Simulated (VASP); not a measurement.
# Si2Ge (P3m1) in VASP: relaxation of cell and atoms with PBE

Aim: the relaxation of cell and atoms of Si2Ge with PBE.

Program: VASP 6.6.1. These are calculated values, not measurements. Logs are shortened: lines on timing, memory, paths and dates and some standing lists are left out, and cuts for length are marked.

### Step 1. The cell of the first run

Symmetry: P3m1, No. 156, trigonal system. Conventional cell: a = 3.553 Å, b = 3.553 Å, c = 5.422 Å, α = 90.00°, β = 90.00°, γ = 120.00°. Si (site symmetry 3m) has 3 Ge at 2.34 Å and 3 Si at 2.57 Å within 3.1 Å. Within 3.4 Å of Si (site symmetry 3m) lie 3 Si at 2.57 Å and 2 Ge at 2.67 to 2.75 Å. Within 3.1 Å of Ge (site symmetry 3m) lie 5 Si at 2.34 to 2.75 Å.

The cell was generated, and may not be a known phase.

### Step 2. Relaxation of cell and atoms, PBE

INCAR reads:

```
PREC = Accurate
ENCUT = 500
EDIFF = 1E-7
ISMEAR = 0
SIGMA = 0.2
LREAL = False
LASPH = True
NELM = 120
ALGO = Normal
ISIF = 3
LWAVE = False
LCHARG = False
GGA = PE
IBRION = 2
NSW = 36
EDIFFG = -0.08
GGA_COMPAT = False
NELMIN = 4
```

KPOINTS reads:

```
regular mesh
0
Gamma
  6 6 4
```

POSCAR reads:

```
Si2Ge
1.0
    3.5531521600      0.0000000000      0.0000000000
   -1.7765760800      3.0771200400      0.0000000000
    0.0000000000      0.0000000000      5.4221906600
Si Ge
2 1
Direct
    0.6666666700      0.3333333300      0.8192065800
    0.0000000000      0.0000000000      0.1056885300
    0.0000000000      0.0000000000      0.6128569100
```

Potentials or basis: VASP PAW PBE potentials, release 64 (Si, Ge_d).

Run with:

```
> cat potpaw_PBE.64/Si/POTCAR potpaw_PBE.64/Ge_d/POTCAR > POTCAR
> mpirun -np 1 vasp_std > vasp.out
```

OUTCAR:

```text
PREC = Accurate
   ENCUT = 500
   EDIFF = 1E-7
   ISMEAR = 0
   LREAL = False
   LASPH = True
   NELM = 120
   ISIF = 3
   GGA = PE
   IBRION = 2
   NSW = 36
   EDIFFG = -0.08
   NELMIN = 4

 ion  position               nearest neighbor table
   1  0.667  0.333  0.819-   3 2.34   3 2.34   3 2.34   2 2.57   2 2.57   2 2.57
   2  0.000  0.000  0.106-   1 2.57   1 2.57   1 2.57   3 2.67   3 2.75
   3  0.000  0.000  0.613-   1 2.34   1 2.34   1 2.34   2 2.67   2 2.75

  LATTYP: Found a hexagonal cell.
 ALAT       =     3.5531521600
 C/A-ratio  =     1.5260226458

  Lattice vectors:

 A1 = (   3.5531521600,   0.0000000000,   0.0000000000)
 A2 = (  -1.7765760800,   3.0771200400,   0.0000000000)
 A3 = (   0.0000000000,   0.0000000000,   5.4221906600)

Analysis of symmetry for initial positions (statically):
=====================================================================
 Subroutine PRICEL returns:
 Original cell was already a primitive cell.

 Routine SETGRP: Setting up the symmetry group for a
 hexagonal supercell.

 Subroutine GETGRP returns: Found  6 space group operations
 (whereof  6 operations were pure point group operations)
 out of a pool of 24 trial point group operations.

The static configuration has the point symmetry C_3v.

Analysis of symmetry for dynamics (positions and initial velocities):
=====================================================================
 Subroutine PRICEL returns:
 Original cell was already a primitive cell.

 Routine SETGRP: Setting up the symmetry group for a
 hexagonal supercell.

 Subroutine GETGRP returns: Found  6 space group operations
 (whereof  6 operations were pure point group operations)
 out of a pool of 24 trial point group operations.

The dynamic configuration has the point symmetry C_3v.

 Subroutine INISYM returns: Found  6 space group operations
 (whereof  6 operations are pure point group operations),
 and found     1 'primitive' translations

----------------------------------------------------------------------------------------

                                     Primitive cell

  volume of cell :      59.2834

  direct lattice vectors                    reciprocal lattice vectors
     3.553152160  0.000000000  0.000000000     0.281440241  0.162489599  0.000000000
    -1.776576080  3.077120040  0.000000000     0.000000000  0.324979197  0.000000000
     0.000000000  0.000000000  5.422190660     0.000000000  0.000000000  0.184427303

  length of vectors
     3.553152160  3.553152165  5.422190660     0.324979198  0.324979197  0.184427303

  position of ions in fractional coordinates (direct lattice)
     0.666666670  0.333333330  0.819206580
     0.000000000  0.000000000  0.105688530
     0.000000000  0.000000000  0.612856910

  ion indices of the primitive-cell ions
   primitive index   ion index
                 1           1
                 2           2
                 3           3

----------------------------------------------------------------------------------------

 KPOINTS: regular mesh

Automatic generation of k-mesh.
 Grid dimensions read from file:
 generate k-points for:    6    6    4

 Generating k-lattice:

  Cartesian coordinates                     Fractional coordinates (reciprocal lattice)
     0.046906707  0.027081600  0.000000000     0.166666667 -0.000000000  0.000000000
     0.000000000  0.054163200  0.000000000     0.000000000  0.166666667  0.000000000
     0.000000000  0.000000000  0.046106826     0.000000000  0.000000000  0.250000000

  Length of vectors
     0.054163200  0.054163200  0.046106826

  Shift w.r.t. Gamma in fractional coordinates (k-lattice)
     0.000000000  0.000000000  0.000000000

 Subroutine IBZKPT returns following result:
 ===========================================

 Found     24 irreducible k-points:

 Following reciprocal coordinates:
            Coordinates               Weight
  0.000000  0.000000  0.000000      1.000000
  0.166667  0.000000  0.000000      6.000000
  0.333333 -0.000000  0.000000      6.000000
  0.500000  0.000000  0.000000      3.000000
  0.166667  0.166667  0.000000      6.000000
  0.333333  0.166667  0.000000     12.000000
[... 16 lines left out ...]
  0.333333  0.166667  0.500000     12.000000
  0.333333  0.333333  0.500000      2.000000
   k-points           NKPTS =     24   k-points in BZ     NKDIM =     24   number of bands    NBANDS=     15
   number of dos      NEDOS =    301   number of ions     NIONS =      3
   total plane-waves  NPLWV =  31360
   dimension x,y,z NGX =    28 NGY =   28 NGZ =   40
   dimension x,y,z NGXF=    56 NGYF=   56 NGZF=   80
   ions per type =               2   1
   NGX,Y,Z   is equivalent  to a cutoff of  13.10, 13.10, 12.26 a.u.
   NGXF,Y,Z  is equivalent  to a cutoff of  26.20, 26.20, 24.53 a.u.
 SYSTEM =  unknown system
   PREC   = accura    normal or accurate (medium, high low for compatibility)
   ISTART =      0    job   : 0-new  1-cont  2-samecut
   ICHARG =      2    charge: 1-file 2-atom 10-const
   ISPIN  =      1    spin polarized calculation?
   LNONCOLLINEAR =      F non collinear calculations
   LSORBIT =      F    spin-orbit coupling
   LASPH  =      T    aspherical Exc in radial PAW
   ENCUT  =  500.0 eV  36.75 Ry    6.06 a.u.   6.48  6.48  9.89*2*pi/ulx,y,z
   NELM   =    120;   NELMIN=  4; NELMDL= -5     # of ELM steps
   EDIFF  = 0.1E-06   stopping-criterion for ELM
   LREAL  =      F    real-space projection
   EDIFFG = -.8E-01   stopping-criterion for IOM
   NSW    =     36    number of steps for IOM
   IBRION =      2    ionic relax: 0-MD 1-quasi-New 2-CG
   NFREE  =      1    steps in history (QN), initial steepest desc. (CG)
   ISIF   =      3    stress and relaxation
   ISYM   =      2    0-nonsym 1-usesym 2-fastsym
   POTIM  = 0.5000    time-step for ionic-motion
   TEBEG  =    0.0;   TEEND  =   0.0 temperature during run
   PSTRESS=    0.0 pullay stress
   NELECT =      22.0000    total number of electrons
   NUPDOWN=      -1.0000    fix difference up-down
   EMIN   =  10.00;   EMAX   =-10.00  energy-range for DOS
   EFERMI =   0.00;   METHOD = LEGACY
   ISMEAR =     0;   SIGMA  =   0.20  broadening in eV -4-tet -1-fermi 0-gaus
   EFERMI_NEDOS =   21; number of points for ismear=-14 and -15
   IALGO  =     38    algorithm
   IMIX   =      4    mixing-type and parameters
     AMIX     =   0.40;   BMIX     =  1.00
     AMIX_MAG =   1.60;   BMIX_MAG =  1.00
  volume/ion in A,a.u.               =      19.76       133.35
  Fermi-wavevector in a.u.,A,eV,Ry     =   1.176444  2.223157 18.830753  1.384021
  Thomas-Fermi vector in A             =   2.312808
   LORBIT       =      0    0 simple, 1 ext, 2 COOP (PROOUT), +10 PAW based schemes
   GGA     = PE    functional components
   LHFCALC =     F    Hartree Fock is set to
   AEXX    =    0.0000 exact exchange contribution
   IVDW    =     0    specifies the selected vdW correction
   LEPSILON=     F    determine dielectric tensor
   LRPA    =     F    only Hartree local field effects (RPA)
 conjugate gradient relaxation of ions
 non-spin polarized calculation
 Gauss-broadening in eV      SIGMA  =   0.20
  energy-cutoff  :      500.00
  volume of cell :       59.28
 maximum number of plane-waves:      1520
 NGX is ok and might be reduce to    28

--------------------------------------- Ionic step        1  -------------------------------------------

 number of electron      22.0000002 magnetization

 Free energy of the ion-electron system (eV)
  ---------------------------------------------------
  ext. energy  EPLUGINS =         0.00000000
  ---------------------------------------------------
  free energy    TOTEN  =       -13.67047878 eV

  energy without entropy =      -13.65699723  energy(sigma->0) =      -13.66373800

------------------------ aborting loop because EDIFF is reached ----------------------------------------

  FORCE on cell =-STRESS in cart. coord.  units (eV):
  Direction    XX          YY          ZZ          XY          YZ          ZX
  --------------------------------------------------------------------------------------
  -------------------------------------------------------------------------------------
  Total        2.8147721      2.8147721      0.5617928      0.0000000      0.0000000      0.0000000
  in kB       76.0712913     76.0712916     15.1828635      0.0000000      0.0000000      0.0000000
  external PRESSURE =      55.7751488 kB  Pullay stress =       0.0000000 kB
[... 92 lines left out ...]
  FREE ENERGIE OF THE ION-ELECTRON SYSTEM (eV)
  ---------------------------------------------------
  free  energy   TOTEN  =       -13.9559550512 eV

  energy  without entropy=      -13.9434052826  energy(sigma->0) =      -13.94968017

 E-fermi :   6.8193     XC(G=0): -10.1133

 val. band max:        6.7590363551   @ k =   0.1667   0.1667   0.0000
 cond. band min:       6.9099005846   @ k =   0.5000   0.0000   0.2500
 fundamental gap:      0.1508642295
 Fermi energy:         6.8192988981

 k-point     1 :       0.0000    0.0000    0.0000
  band No.  band energies     occupation
      1     -18.1317      2.00000
      2     -18.0958      2.00000
      3     -18.0958      2.00000
      4     -18.0842      2.00000
      5     -18.0842      2.00000
      6      -6.7324      2.00000
      7      -0.6061      2.00000
      8       0.2101      2.00000
      9       5.2066      2.00000
     10       5.2066      2.00000
     11       7.6482      0.00000
     12       9.0537      0.00000
     13       9.0537      0.00000
     14      10.9685      0.00000
[... 401 lines left out ...]
      2     -18.0998      2.00000
      3     -18.0965      2.00000
      4     -18.0808      2.00000
      5     -18.0805      2.00000
      6      -2.9082      2.00000
      7      -1.7179      2.00000
      8      -1.6890      2.00000
      9       1.4714      2.00000
     10       2.5013      2.00000
     11       4.1781      2.00000
     12       8.7856      0.00000
     13      10.4714      0.00000
     14      12.2090      0.00000
     15      13.1700      0.00000

[... ionic steps 4 to 7 ...]

--------------------------------------- Ionic step        8  -------------------------------------------

 number of electron      21.9999996 magnetization

------------------------ aborting loop because EDIFF is reached ----------------------------------------
[... 69 lines left out ...]
--------------------------------------- Ionic step       10  -------------------------------------------

 number of electron      22.0000003 magnetization

 Free energy of the ion-electron system (eV)
  ---------------------------------------------------
  ext. energy  EPLUGINS =         0.00000000
  ---------------------------------------------------
  free energy    TOTEN  =       -14.19102013 eV

  energy without entropy =      -14.17472391  energy(sigma->0) =      -14.18287202

 E-fermi :   6.2809     XC(G=0):  -9.8831

 val. band max:        6.1670936810   @ k =   0.1667   0.1667   0.5000
 cond. band min:       6.3521903244   @ k =   0.1667   0.0000   0.5000
 fundamental gap:      0.1850966434
 Fermi energy:         6.2808968499

 k-point     1 :       0.0000    0.0000    0.0000
  band No.  band energies     occupation
      1     -18.7216      2.00000
      2     -18.7052      2.00000
      3     -18.7052      2.00000
      4     -18.6950      2.00000
      5     -18.6950      2.00000
      6      -6.8128      2.00000
      7      -1.5912      2.00000
      8      -0.2599      2.00000
      9       5.2483      2.00000
     10       5.2483      2.00000
     11       7.6897      0.00000
     12       8.8858      0.00000
     13       8.8858      0.00000
     14      10.1242      0.00000
[... 443 lines left out ...]
  FREE ENERGIE OF THE ION-ELECTRON SYSTEM (eV)
  ---------------------------------------------------
  free  energy   TOTEN  =       -14.1910201316 eV

  energy  without entropy=      -14.1747239074  energy(sigma->0) =      -14.18287202

 reached required accuracy - stopping structural energy minimisation
```

Run time: 1.9 min. Hardware: 1 thread of Intel Xeon (Emerald Rapids), shared host; peak memory 0.19 GiB.

What came out:

- Free energy: -14.1910 eV
- Relaxed volume: 20.26 Å³/atom
- Relaxed cell: a = 3.663 Å, b = 3.663 Å, c = 5.230 Å, α = 90.00°, β = 90.00°, γ = 120.00°
- Space group after relaxing (to 0.1 Å): P3m1 (No. 156)
- Energy gained by relaxing: 173.5 meV/atom
- Ionic steps: 10
- Pressure after relaxing: -0.3 GPa
- Largest force after relaxing: 0.074 eV/Å
- Band gap on the k mesh: zero (bands 11 and 12 overlap by 3.17 eV)

Forces on the atoms (eV/Å):
```
Si   0.000  0.000  0.048
Si   0.000  0.000 -0.074
Ge   0.000  0.000  0.026
```

Stress tensor (GPa, compression positive):
```
-0.39  0.00  0.00
 0.00 -0.39  0.00
 0.00  0.00 -0.12
```

Step by step:
```csv
step,energy change (eV),largest force (eV/Å),pressure (GPa),volume (Å³)
1,0.0000,2.0796,5.58,59.28
2,-0.2851,0.9473,-4.30,65.36
3,-0.2855,0.9777,-3.99,65.06
4,-0.4487,0.6703,-1.86,62.21
5,-0.3331,0.2158,6.36,57.28
6,-0.4814,0.4734,-0.12,60.73
7,-0.4834,0.4284,0.60,60.20
8,-0.5157,0.1309,0.73,59.84
9,-0.5159,0.1431,0.78,59.80
10,-0.5205,0.0741,-0.30,60.78
```

Final structure:
```yaml
crystal:
  lattice:
    - [3.66330, 0.00000, 0.00000]
    - [-1.83165, 3.17251, 0.00000]
    - [0.00000, 0.00000, 5.22986]
  atoms:
    - { symbol: Si, position: [0.66667, 0.33333, 0.87060] }
    - { symbol: Si, position: [0.00000, 0.00000, 0.09496] }
    - { symbol: Ge, position: [0.00000, 0.00000, 0.57219] }
```

Caveat: the relaxation stopped at a loose force limit of 0.08 eV/Å, so its end isn't a converged minimum.

The gap in the log of VASP goes by the Fermi energy; the results here count the filled bands.